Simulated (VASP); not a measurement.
# Si2Mo in VASP: further runs, part 2 of 3

VASP 6.6.1. The steps go on from the part before.

### 3 Electric field gradients, PBEsol (13.28 Å³/atom)

This run uses another cell than the first one, of 13.28 Å³/atom.

File INCAR:

```
PREC = Accurate
ENCUT = 520
EDIFF = 1E-8
ISMEAR = -1
SIGMA = 0.03
LREAL = False
LASPH = True
NELM = 80
ALGO = Normal
ISIF = 2
LWAVE = False
LCHARG = False
GGA = PS
LEFG = True
ISYM = 0
NBANDS = 18
```

File KPOINTS:

```
regular mesh
0
Gamma
  12 12 16
```

File POSCAR:

```
Si2Mo
1.0
   -1.5946487895      1.5946487895      3.9173544169
    1.5946487895     -1.5946487895      3.9173544169
    1.5946487895      1.5946487895     -3.9173544169
Si Mo
2 1
Direct
    0.3330000000      0.3330000000      0.0000000000
    0.6670000000      0.6670000000      0.0000000000
    0.0000000000      0.0000000000      0.0000000000
```

Potentials or basis: VASP PAW PBE potentials, release 64 (Si, Mo_sv).

Command:

```sh
> cat potpaw_PBE.64/Si/POTCAR potpaw_PBE.64/Mo_sv/POTCAR > POTCAR
> mpirun -np 1 vasp_std > vasp.out
```

OUTCAR:

```text
PREC = Accurate
   ENCUT = 520
   EDIFF = 1E-8
   ISMEAR = -1
   LREAL = False
   LASPH = True
   NELM = 80
   ISIF = 2
   GGA = PS
   ISYM = 0

 ion  position               nearest neighbor table
   1  0.333  0.333  0.000-   2 2.60   2 2.60   2 2.60   2 2.60   3 2.61   3 2.61   3 2.61   3 2.61
                             3 2.61   2 2.62
   2  0.667  0.667  0.000-   1 2.60   1 2.60   1 2.60   1 2.60   3 2.61   3 2.61   3 2.61   3 2.61
                             3 2.61   1 2.62
   3  0.000  0.000  0.000-   2 2.61   2 2.61   2 2.61   1 2.61   2 2.61   1 2.61   1 2.61   1 2.61
                             1 2.61   2 2.61

IMPORTANT INFORMATION: All symmetrisations will be switched off!
NOSYMM: (Re-)initialisation of all symmetry stuff for point group C_1.

----------------------------------------------------------------------------------------

[... 693 lines left out ...]
     1.594648790 -1.594648790  3.917354417     0.313548666  0.000000000  0.127637162
     1.594648790  1.594648790 -3.917354417     0.313548666  0.313548666  0.000000000

 POSITION                                       TOTAL-FORCE (eV/Angst)
 -----------------------------------------------------------------------------------
      0.00000      0.00000      2.60896         0.000701      0.000701      0.311422
      0.00000      0.00000      5.22575        -0.000701     -0.000701     -0.311422
      0.00000      0.00000      0.00000        -0.000000      0.000000     -0.000000
 -----------------------------------------------------------------------------------
    total drift:                               -0.000000     -0.000000     -0.000000

  FREE ENERGIE OF THE ION-ELECTRON SYSTEM (eV)
  ---------------------------------------------------
  free  energy   TOTEN  =       -25.0746724386 eV

  energy  without entropy=      -25.0739717756  energy(sigma->0) =      -25.07432211

 Electric field gradients (V/A^2)
---------------------------------------------------------------------
 ion       V_xx      V_yy      V_zz      V_xy      V_xz      V_yz
---------------------------------------------------------------------
   1       6.064     6.064   -12.128    -0.020     0.001     0.001
   2       6.064     6.064   -12.128    -0.020     0.001     0.001
   3      29.944    29.944   -59.888    -0.266    -0.056    -0.056
---------------------------------------------------------------------

 Electric field gradients after diagonalization (V/A^2)
 (convention: |V_zz| > |V_xx| > |V_yy|)
----------------------------------------------------------------------
 ion       V_xx      V_yy      V_zz     asymmetry (V_yy - V_xx)/ V_zz
----------------------------------------------------------------------
   1       6.084     6.044   -12.128       0.003
   2       6.084     6.044   -12.128       0.003
   3      30.211    29.678   -59.888       0.009
----------------------------------------------------------------------

           NMR quadrupolar parameters

 Cq : quadrupolar parameter    Cq=e*Q*V_zz/h
 eta: asymmetry parameters     (V_yy - V_xx)/ V_zz
 Q  : nuclear electric quadrupole moment in mb (millibarn)
----------------------------------------------------------------------
 ion       Cq(MHz)       eta       Q (mb)
----------------------------------------------------------------------
   1      -0.029       0.003       1.000
   2      -0.029       0.003       1.000
   3      -0.145       0.009       1.000
----------------------------------------------------------------------
```

OSZICAR:

```text
N       E                     dE             d eps       ncg     rms          rms(c)
DAV:   1     0.119017294109E+03    0.11902E+03   -0.11298E+04 41656   0.116E+03
DAV:   2    -0.229557044569E+02   -0.14197E+03   -0.13912E+03 49912   0.298E+02
DAV:   3    -0.260335511131E+02   -0.30778E+01   -0.30423E+01 51566   0.390E+01
DAV:   4    -0.260507420717E+02   -0.17191E-01   -0.17178E-01 49124   0.317E+00
DAV:   5    -0.260508574854E+02   -0.11541E-03   -0.11541E-03 48954   0.272E-01    0.229E+01
DAV:   6    -0.252491739831E+02    0.80168E+00   -0.57725E+00 44020   0.157E+01    0.499E+00
DAV:   7    -0.251166637243E+02    0.13251E+00   -0.85366E-01 43258   0.555E+00    0.469E+00
DAV:   8    -0.250758281012E+02    0.40836E-01   -0.10612E-01 44958   0.236E+00    0.438E-01
DAV:   9    -0.250747989309E+02    0.10292E-02   -0.19707E-03 49784   0.352E-01    0.244E-01
DAV:  10    -0.250746885532E+02    0.11038E-03   -0.48925E-04 46024   0.189E-01    0.594E-02
DAV:  11    -0.250746756739E+02    0.12879E-04   -0.15995E-04 45400   0.941E-02    0.399E-02
DAV:  12    -0.250746731414E+02    0.25324E-05   -0.24121E-05 44394   0.351E-02    0.923E-03
DAV:  13    -0.250746725650E+02    0.57644E-06   -0.14353E-06 44910   0.100E-02    0.236E-03
DAV:  14    -0.250746724545E+02    0.11048E-06   -0.28100E-08 40232   0.117E-03    0.497E-04
DAV:  15    -0.250746724318E+02    0.22684E-07   -0.32180E-09 23624   0.440E-04    0.694E-04
DAV:  16    -0.250746724386E+02   -0.67571E-08   -0.68737E-10 22740   0.205E-04
   1 F= -.25074672E+02 E0= -.25074322E+02  d E =-.700663E-03
```

Wall time 35 min (1 thread of Oxide Virtual Turin-like, shared host); peak memory 0.81 GiB.

What came out:

```
Free energy                             : -25.0747 eV
Pressure                                : -0.2 GPa
Largest force                           : 0.311 eV/Å
Band gap on the k mesh                  : zero (bands 11 and 12 overlap by 1.01 eV)
Largest electric field gradient by atom : Si -12.1; Mo -59.9 V/Å²
```

Forces in eV/Å, atoms in the order of the input:
```
Si   0.001  0.001  0.311
Si  -0.001 -0.001 -0.311
Mo   0.000  0.000  0.000
```

Stress tensor (GPa, compression positive):
```
 0.13  0.02 -0.01
 0.02  0.13 -0.01
-0.01 -0.01 -0.87
```

Levels at points of the mesh, in eV from the Fermi level:
```csv
k point,band 7,band 8,band 9,band 10,band 11,band 12,band 13,band 14,band 15,band 16
"(0.00, 0.00, 0.00)",-3.46,-3.13,-2.71,-2.71,0.40,3.02,3.12,3.65,3.65,4.09
"(0.50, 0.00, 0.00)",-5.00,-4.52,-2.69,-2.56,-0.56,2.27,3.02,4.09,4.26,5.45
"(0.00, 0.50, 0.00)",-5.00,-4.52,-2.69,-2.56,-0.56,2.27,3.02,4.09,4.26,5.45
"(0.50, 0.50, 0.00)",-5.78,-5.28,-4.56,-3.14,-1.16,2.32,2.73,3.03,3.26,4.78
"(0.00, 0.00, 0.50)",-5.78,-5.28,-4.56,-3.14,-1.16,2.32,2.73,3.03,3.26,4.78
"(0.50, 0.00, 0.50)",-5.00,-4.52,-2.69,-2.56,-0.56,2.27,3.02,4.09,4.26,5.45
"(0.00, 0.50, 0.50)",-5.00,-4.52,-2.69,-2.56,-0.56,2.27,3.02,4.09,4.26,5.45
"(0.50, 0.50, 0.50)",-3.62,-2.36,-0.62,-0.62,-0.54,-0.54,0.54,4.64,5.25,5.86
```

Electric field gradients, principal values (V/Å²):
| atom | least | middle | greatest (by size) |
| --- | --- | --- | --- |
| 1 Si | 6.044 | 6.084 | -12.128 |
| 2 Si | 6.044 | 6.084 | -12.128 |
| 3 Mo | 29.678 | 30.211 | -59.888 |

Caveat: without QUAD_EFG the Cq values of the log hold for a quadrupole moment of 1 mb, not for the nuclei; the PAW data sets were made with another functional, which shifts forces and pressure a little.

(Part 2 of 3 ends here.)
